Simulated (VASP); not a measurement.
# Mo17PS36 (a cell with a defect) in VASP: single point with PBE

Aim: the single point of Mo17PS36 (a cell with a defect) with PBE.

Everything below comes from runs of VASP 6.6.1. Logs are shortened: lines on timing, memory, paths and dates and some standing lists are left out, and cuts for length are marked.

### 1 The cell of the first run

The cell holds a defect, 54 atoms: a = 9.507 Å, b = 9.507 Å, c = 12.324 Å, α = 90.00°, β = 90.00°, γ = 120.00°.

### 2 Single point, PBE

File INCAR:

```
PREC = Accurate
ENCUT = 520
EDIFF = 1E-7
ISMEAR = -1
SIGMA = 0.01
LREAL = Auto
LASPH = True
NELM = 80
ALGO = Normal
ISIF = 2
LWAVE = False
LCHARG = False
GGA = PE
NBANDS = 262
NELECT = 458.0
LUSENCCL = False
```

File KPOINTS:

```
regular mesh
0
Gamma
  3 3 2
```

File POSCAR:

```
Mo17PS36
1.0
    9.5070000000      0.0000000000      0.0000000000
   -4.7535000000      8.2333035138      0.0000000000
    0.0000000000      0.0000000000     12.3240000000
P Mo S
1 17 36
Direct
    0.1111111111      0.2222222222      0.2500000000
    0.1120283681      0.5625445462      0.2500000000
    0.1120283681      0.8828171553      0.2500000000
    0.4505161780      0.2213049652      0.2500000000
    0.4505161780      0.5625445462      0.2500000000
    0.4444444444      0.8888888889      0.2500000000
    0.7707887872      0.2213049652      0.2500000000
    0.7777777778      0.5555555556      0.2500000000
    0.7707887872      0.8828171553      0.2500000000
    0.2222043700      0.1111289634      0.7500000000
    0.2222043700      0.4444087399      0.7500000000
    0.2221006280      0.7777169806      0.7500000000
    0.5556163527      0.1112327054      0.7500000000
    0.5554540888      0.4443937111      0.7500000000
    0.5556163527      0.7777169806      0.7500000000
    0.8889245934      0.1111289634      0.7500000000
    0.8889396223      0.4443937111      0.7500000000
    0.8889396223      0.7778792445      0.7500000000
    0.1111111111      0.2222222222      0.6235362584
    0.1111237462      0.5554808559      0.6234086244
    0.1111237462      0.8889762236      0.6234086244
    0.4443571097      0.2222095871      0.6234086244
    0.4443571097      0.5554808559      0.6234086244
    0.4444444444      0.8888888889      0.6236338613
    0.7778524774      0.2222095871      0.6234086244
    0.7777777778      0.5555555556      0.6235302050
    0.7778524774      0.8889762236      0.6234086244
    0.2207392564      0.1125940769      0.1296945503
    0.2207392564      0.4414785128      0.1296945503
    0.2246439205      0.7789886269      0.1208971738
    0.5543447064      0.1086894129      0.1208971738
    0.5550999811      0.4442166572      0.1236123937
    0.5543447064      0.7789886269      0.1208971738
    0.8918548206      0.1125940769      0.1296945503
    0.8891166761      0.4442166572      0.1236123937
    0.8891166761      0.7782333522      0.1236123937
    0.1111111111      0.2222222222      0.8764637416
    0.1111237462      0.5554808559      0.8765913756
    0.1111237462      0.8889762236      0.8765913756
    0.4443571097      0.2222095871      0.8765913756
    0.4443571097      0.5554808559      0.8765913756
    0.4444444444      0.8888888889      0.8763661387
    0.7778524774      0.2222095871      0.8765913756
    0.7777777778      0.5555555556      0.8764697950
    0.7778524774      0.8889762236      0.8765913756
    0.2207392564      0.1125940769      0.3703054497
    0.2207392564      0.4414785128      0.3703054497
    0.2246439205      0.7789886269      0.3791028262
    0.5543447064      0.1086894129      0.3791028262
    0.5550999811      0.4442166572      0.3763876063
    0.5543447064      0.7789886269      0.3791028262
    0.8918548206      0.1125940769      0.3703054497
    0.8891166761      0.4442166572      0.3763876063
    0.8891166761      0.7782333522      0.3763876063
```

Potentials or basis: VASP PAW PBE potentials, release 64 (P, Mo_sv, S).

Launch:

```sh
$ cat potpaw_PBE.64/P/POTCAR potpaw_PBE.64/Mo_sv/POTCAR potpaw_PBE.64/S/POTCAR > POTCAR
$ mpirun -np 1 vasp_std > vasp.out
```

OUTCAR:

```text
PREC = Accurate
   ENCUT = 520
   EDIFF = 1E-7
   ISMEAR = -1
   LREAL = Auto
   LASPH = True
   NELM = 80
   ISIF = 2
   GGA = PE
   NELECT = 458.0

 ion  position               nearest neighbor table
   1  0.111  0.222  0.250-  34 2.34  52 2.34  46 2.34  28 2.34  47 2.34  29 2.34
   2  0.112  0.563  0.250-  30 2.39  48 2.39  47 2.40  29 2.40  35 2.41  53 2.41   3 3.04   6 3.13
                             8 3.15   5 3.22   7 3.24
   3  0.112  0.883  0.250-  30 2.39  48 2.39  46 2.40  28 2.40  36 2.41  54 2.41   2 3.04   6 3.13
                             8 3.15   4 3.22   9 3.24
   4  0.451  0.221  0.250-  31 2.39  49 2.39  46 2.40  28 2.40  32 2.41  50 2.41   7 3.04   6 3.13
                             8 3.15   3 3.22   5 3.24
   5  0.451  0.563  0.250-  33 2.39  51 2.39  47 2.40  29 2.40  50 2.41  32 2.41   9 3.04   6 3.13
                             8 3.15   2 3.22   4 3.24
   6  0.444  0.889  0.250-  30 2.41  48 2.41  33 2.41  51 2.41  49 2.41  31 2.41   3 3.13   2 3.13
                             5 3.13   4 3.13   7 3.13   9 3.13
   7  0.771  0.221  0.250-  31 2.39  49 2.39  34 2.40  52 2.40  35 2.41  53 2.41   4 3.04   6 3.13
                             8 3.15   9 3.22   2 3.24
   8  0.778  0.556  0.250-  36 2.41  54 2.41  50 2.41  32 2.41  53 2.41  35 2.41   2 3.15   3 3.15
                             9 3.15   5 3.15   4 3.15   7 3.15
   9  0.771  0.883  0.250-  33 2.39  51 2.39  34 2.40  52 2.40  36 2.41  54 2.41   5 3.04   6 3.13
                             8 3.15   7 3.22   3 3.24
  10  0.222  0.111  0.750-  19 2.40  37 2.40  22 2.40  40 2.40  39 2.40  21 2.40  14 3.17  18 3.17
[... 51 lines left out ...]
  53  0.889  0.444  0.376-   8 2.41   7 2.41   2 2.41
  54  0.889  0.778  0.376-   8 2.41   3 2.41   9 2.41

  LATTYP: Found a hexagonal cell.
 ALAT       =     9.5070000000
 C/A-ratio  =     1.2963079836

  Lattice vectors:

 A1 = (   9.5070000000,   0.0000000000,   0.0000000000)
 A2 = (  -4.7535000000,   8.2333035138,   0.0000000000)
 A3 = (   0.0000000000,   0.0000000000,  12.3240000000)

Analysis of symmetry for initial positions (statically):
=====================================================================
 Subroutine PRICEL returns:
 Original cell was already a primitive cell.

 Routine SETGRP: Setting up the symmetry group for a
 hexagonal supercell.

 Subroutine GETGRP returns: Found 12 space group operations
 (whereof  2 operations were pure point group operations)
 out of a pool of 24 trial point group operations.

The static configuration has the point symmetry C_1h.
 The point group associated with its full space group is D_3h.

Analysis of symmetry for dynamics (positions and initial velocities):
=====================================================================
 Subroutine PRICEL returns:
 Original cell was already a primitive cell.

 Routine SETGRP: Setting up the symmetry group for a
 hexagonal supercell.

 Subroutine GETGRP returns: Found 12 space group operations
 (whereof  2 operations were pure point group operations)
 out of a pool of 24 trial point group operations.

The dynamic configuration has the point symmetry C_1h.
 The point group associated with its full space group is D_3h.

 Subroutine INISYM returns: Found 12 space group operations
 (whereof  2 operations are pure point group operations),
 and found     1 'primitive' translations

----------------------------------------------------------------------------------------

                                     Primitive cell

  volume of cell :     964.6490

  direct lattice vectors                    reciprocal lattice vectors
     9.507000000  0.000000000  0.000000000     0.105185653  0.060728965 -0.000000000
    -4.753500000  8.233303514  0.000000000     0.000000000  0.121457930  0.000000000
     0.000000000  0.000000000 12.324000000     0.000000000 -0.000000000  0.081142486

  length of vectors
     9.507000000  9.507000000 12.324000000     0.121457930  0.121457930  0.081142486

  position of ions in fractional coordinates (direct lattice)
     0.111111111  0.222222222  0.250000000
     0.112028368  0.562544546  0.250000000
     0.112028368  0.882817155  0.250000000
     0.450516178  0.221304965  0.250000000
     0.450516178  0.562544546  0.250000000
     0.444444444  0.888888889  0.250000000
[... 46 lines left out ...]
     0.889116676  0.444216657  0.376387606
     0.889116676  0.778233352  0.376387606

  ion indices of the primitive-cell ions
   primitive index   ion index
                 1           1
                 2           2
                 3           3
                 4           4
                 5           5
                 6           6
[... 46 lines left out ...]
                53          53
                54          54

----------------------------------------------------------------------------------------

 KPOINTS: regular mesh

Automatic generation of k-mesh.
 Grid dimensions read from file:
 generate k-points for:    3    3    2

 Generating k-lattice:

  Cartesian coordinates                     Fractional coordinates (reciprocal lattice)
     0.035061884  0.020242988 -0.000000000     0.333333333 -0.000000000  0.000000000
     0.000000000  0.040485977  0.000000000     0.000000000  0.333333333  0.000000000
     0.000000000 -0.000000000  0.040571243     0.000000000  0.000000000  0.500000000

  Length of vectors
     0.040485977  0.040485977  0.040571243

  Shift w.r.t. Gamma in fractional coordinates (k-lattice)
     0.000000000  0.000000000  0.000000000

 Subroutine IBZKPT returns following result:
 ===========================================

 Found      6 irreducible k-points:

 Following reciprocal coordinates:
            Coordinates               Weight
  0.000000  0.000000  0.000000      1.000000
  0.333333  0.000000  0.000000      6.000000
  0.333333  0.333333  0.000000      2.000000
  0.000000  0.000000  0.500000      1.000000
  0.333333  0.000000  0.500000      6.000000
  0.333333  0.333333  0.500000      2.000000
   k-points           NKPTS =      6   k-points in BZ     NKDIM =      6   number of bands    NBANDS=    262
   number of dos      NEDOS =    301   number of ions     NIONS =     54
   total plane-waves  NPLWV = 497664
   dimension x,y,z NGX =    72 NGY =   72 NGZ =   96
   dimension x,y,z NGXF=   144 NGYF=  144 NGZF=  192
   ions per type =               1  17  36
   NGX,Y,Z   is equivalent  to a cutoff of  12.59, 12.59, 12.95 a.u.
   NGXF,Y,Z  is equivalent  to a cutoff of  25.18, 25.18, 25.90 a.u.
 SYSTEM =  unknown system
   PREC   = accura    normal or accurate (medium, high low for compatibility)
   ISTART =      0    job   : 0-new  1-cont  2-samecut
   ICHARG =      2    charge: 1-file 2-atom 10-const
   ISPIN  =      1    spin polarized calculation?
   LNONCOLLINEAR =      F non collinear calculations
   LSORBIT =      F    spin-orbit coupling
   LASPH  =      T    aspherical Exc in radial PAW
   ENCUT  =  520.0 eV  38.22 Ry    6.18 a.u.  17.68 17.68 22.91*2*pi/ulx,y,z
   NELM   =     80;   NELMIN=  2; NELMDL= -5     # of ELM steps
   EDIFF  = 0.1E-06   stopping-criterion for ELM
   LREAL  =      T    real-space projection
   EDIFFG = 0.1E-05   stopping-criterion for IOM
   NSW    =      0    number of steps for IOM
   IBRION =     -1    ionic relax: 0-MD 1-quasi-New 2-CG
   NFREE  =      0    steps in history (QN), initial steepest desc. (CG)
   ISIF   =      2    stress and relaxation
   ISYM   =      2    0-nonsym 1-usesym 2-fastsym
   POTIM  = 0.5000    time-step for ionic-motion
   TEBEG  =    0.0;   TEEND  =   0.0 temperature during run
   PSTRESS=    0.0 pullay stress
   NELECT =     458.0000    total number of electrons
   NUPDOWN=      -1.0000    fix difference up-down
   EMIN   =  10.00;   EMAX   =-10.00  energy-range for DOS
   EFERMI =   0.00;   METHOD = LEGACY
   ISMEAR =    -1;   SIGMA  =   0.01  broadening in eV -4-tet -1-fermi 0-gaus
   EFERMI_NEDOS =   21; number of points for ismear=-14 and -15
   IALGO  =     38    algorithm
   IMIX   =      4    mixing-type and parameters
     AMIX     =   0.40;   BMIX     =  1.00
     AMIX_MAG =   1.60;   BMIX_MAG =  1.00
  volume/ion in A,a.u.               =      17.86       120.55
  Fermi-wavevector in a.u.,A,eV,Ry     =   1.277145  2.413454 22.192455  1.631099
  Thomas-Fermi vector in A             =   2.409761
   LORBIT       =      0    0 simple, 1 ext, 2 COOP (PROOUT), +10 PAW based schemes
   GGA     = PE    functional components
   LHFCALC =     F    Hartree Fock is set to
   AEXX    =    0.0000 exact exchange contribution
   IVDW    =     0    specifies the selected vdW correction
   LEPSILON=     F    determine dielectric tensor
   LRPA    =     F    only Hartree local field effects (RPA)
 non-spin polarized calculation
  energy-cutoff  :      520.00
  volume of cell :      964.65
 maximum number of plane-waves:     26110
 NGX is ok and might be reduce to    72

 number of electron     457.9999969 magnetization

 Free energy of the ion-electron system (eV)
  ---------------------------------------------------
  ext. energy  EPLUGINS =         0.00000000
  ---------------------------------------------------
  free energy    TOTEN  =      -388.85574601 eV

  energy without entropy =     -388.84936217  energy(sigma->0) =     -388.85255409

 E-fermi :   6.9807     XC(G=0): -10.7518

 val. band max:        6.9548059638   @ k =   0.3333   0.0000   0.5000
 cond. band min:       7.0019610616   @ k =   0.3333   0.0000   0.5000
 fundamental gap:      0.0471550978
 Fermi energy:         6.9807408625

 k-point     1 :       0.0000    0.0000    0.0000
  band No.  band energies     occupation
      1     -54.1757      2.00000
      2     -54.1552      2.00000
      3     -54.1445      2.00000
      4     -54.1445      2.00000
      5     -54.1359      2.00000
      6     -54.1359      2.00000
[... 1453 lines left out ...]
    240       8.9584      0.00000
    241       8.9592      0.00000
 [bands above 241 left out]

------------------------ aborting loop because EDIFF is reached ----------------------------------------

  FORCE on cell =-STRESS in cart. coord.  units (eV):
  Direction    XX          YY          ZZ          XY          YZ          ZX
  --------------------------------------------------------------------------------------
  -------------------------------------------------------------------------------------
  Total        7.3461808      7.3461808      0.2323954      0.0000000      0.0000000     -0.0000000
  in kB       12.2012095     12.2012095      0.3859835      0.0000000      0.0000000     -0.0000000
  external PRESSURE =       8.2628009 kB  Pullay stress =       0.0000000 kB

 VOLUME and BASIS-vectors are now :
 -----------------------------------------------------------------------------
  energy-cutoff  :      520.00
  volume of cell :      964.65
      direct lattice vectors                 reciprocal lattice vectors
     9.507000000  0.000000000  0.000000000     0.105185653  0.060728965 -0.000000000
    -4.753500000  8.233303514  0.000000000     0.000000000  0.121457930  0.000000000
     0.000000000  0.000000000 12.324000000     0.000000000 -0.000000000  0.081142486

 POSITION                                       TOTAL-FORCE (eV/Angst)
 -----------------------------------------------------------------------------------
      0.00000      1.82962      3.08100        -0.000000     -0.000000      0.000000
     -1.60900      4.63160      3.08100         0.009865     -0.016303      0.000000
     -3.13142      7.26850      3.08100        -0.009186      0.016695      0.000000
      3.23108      1.82207      3.08100        -0.019051     -0.000392      0.000000
      1.60900      4.63160      3.08100        -0.009865     -0.016303      0.000000
     -0.00000      7.31849      3.08100        -0.000000     -0.000000      0.000000
[... 46 lines left out ...]
      6.34125      3.65737      4.63860        -0.002001      0.001155     -0.006912
      4.75350      6.40743      4.63860        -0.000000     -0.002310     -0.006912
 -----------------------------------------------------------------------------------
    total drift:                               -0.000001     -0.000009      0.000000

  FREE ENERGIE OF THE ION-ELECTRON SYSTEM (eV)
  ---------------------------------------------------
  free  energy   TOTEN  =      -388.8557460078 eV

  energy  without entropy=     -388.8493621657  energy(sigma->0) =     -388.85255409
```

Run time: 2.1 min. Hardware: 1 × NVIDIA H100 80GB with 1 thread of Intel Xeon 8481C, shared host; peak memory 2.2 GiB.

Results:

```yaml
Free_energy: -388.8557 eV
Largest_force: 0.030 eV/Å
```

Forces in eV/Å, atoms in the order of the input:
```
P    0.000  0.000  0.000
Mo   0.010 -0.016  0.000
Mo  -0.009  0.017  0.000
Mo  -0.019  0.000  0.000
Mo  -0.010 -0.016  0.000
Mo   0.000  0.000  0.000
Mo   0.019  0.000  0.000
Mo   0.000  0.000  0.000
Mo   0.009  0.017  0.000
Mo   0.002 -0.001  0.000
Mo   0.000  0.003  0.000
Mo   0.000  0.000  0.000
Mo   0.000  0.000  0.000
Mo   0.002  0.001  0.000
Mo   0.000  0.000  0.000
Mo  -0.002 -0.001  0.000
Mo  -0.002  0.001  0.000
Mo   0.000 -0.002  0.000
S    0.000  0.000  0.011
S    0.001 -0.001  0.011
S   -0.001  0.001  0.011
S   -0.001  0.000  0.011
S   -0.001 -0.001  0.011
S    0.000  0.000  0.009
S    0.001  0.000  0.011
S    0.000  0.000  0.011
S    0.001  0.001  0.011
S   -0.001  0.000  0.030
S    0.000 -0.001  0.030
S    0.001  0.000  0.009
S    0.000 -0.001  0.009
S    0.002  0.001  0.007
S   -0.001  0.000  0.009
S    0.001  0.000  0.030
S   -0.002  0.001  0.007
S    0.000 -0.002  0.007
S    0.000  0.000 -0.011
S    0.001 -0.001 -0.011
S   -0.001  0.001 -0.011
S   -0.001  0.000 -0.011
S   -0.001 -0.001 -0.011
S    0.000  0.000 -0.009
S    0.001  0.000 -0.011
S    0.000  0.000 -0.011
S    0.001  0.001 -0.011
S   -0.001  0.000 -0.030
S    0.000 -0.001 -0.030
S    0.001  0.000 -0.009
S    0.000 -0.001 -0.009
S    0.002  0.001 -0.007
S   -0.001  0.000 -0.009
S    0.001  0.000 -0.030
S   -0.002  0.001 -0.007
S    0.000 -0.002 -0.007
```

Levels at points of the mesh, in eV from the Fermi level:
| k point | band 225 | band 226 | band 227 | band 228 | band 229 | band 230 | band 231 | band 232 | band 233 | band 234 |
| --- | --- | --- | --- | --- | --- | --- | --- | --- | --- | --- |
| (0.00, 0.00, 0.00) | -0.68 | -0.19 | -0.19 | 0.07 | 0.22 | 0.22 | 1.06 | 1.31 | 1.54 | 1.54 |
| (0.00, 0.00, 0.50) | -0.28 | -0.19 | -0.19 | 0.20 | 0.21 | 0.21 | 1.05 | 1.31 | 1.54 | 1.54 |

Caveat: the cell carries a net charge on a neutralising background, which shifts energy and pressure; the cell is charged against a uniform background, so pressure and absolute levels hang on convention.
